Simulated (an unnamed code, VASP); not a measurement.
Ni3Ge: VASP beside the unnamed code

```
Ni Ge
1.0
     3.52491    0.00000    0.00000
     0.00000    3.52491    0.00000
     0.00000    0.00000    3.52491
Ni Ge
3 1
Direct
  0.50000 0.00000 0.50000
  0.00000 0.50000 0.50000
  0.50000 0.50000 0.00000
  0.00000 0.00000 0.00000
```

Alike in both runs: task single point; functional PBEsol; k mesh 10 × 10 × 10; occupations gaussian, width 0.15 eV; no spin polarisation.

|  | VASP | unnamed code |
| --- | --- | --- |
| version | VASP 6.6.1 | unnamed code |
| potentials or method | VASP PAW PBE potentials, release 64 (Ni, Ge_d) | scalar-relativistic, plane waves, PAW |
| plane-wave cutoff (eV) | 520 | 420 |
| valence electrons in the cell | 44 | 68 |

The unnamed code gave:

| Item | Value |
| --- | --- |
| gap on the k mesh at the Fermi level (eV) | none |
| pressure (GPa) | 0.0 |

**Question.** Which values does VASP return?

**Answer.** gap on the k mesh at the Fermi level (eV): none; pressure (GPa): 0.3.

VASP's potentials were made for PBE, not for PBEsol. A gap of «none» marks a metal or a gap that the smearing closes. VASP's potentials hold 44 valence electrons a cell and the unnamed code's 68, so a difference there can come from the potentials and not from the codes.

Run times:

- unnamed code: 2.2 s of wall time on 2 threads of an Arm Neoverse V2, started by `dft run input.yaml --threads 2 --pin off --max-ram 5120MiB --backend cpu --events-out ev --progress --plain --runs-dir out`.

Each run was timed once on a shared host, so it is rough. A run may also have computed things that aren't shown. The unnamed code was a development build.
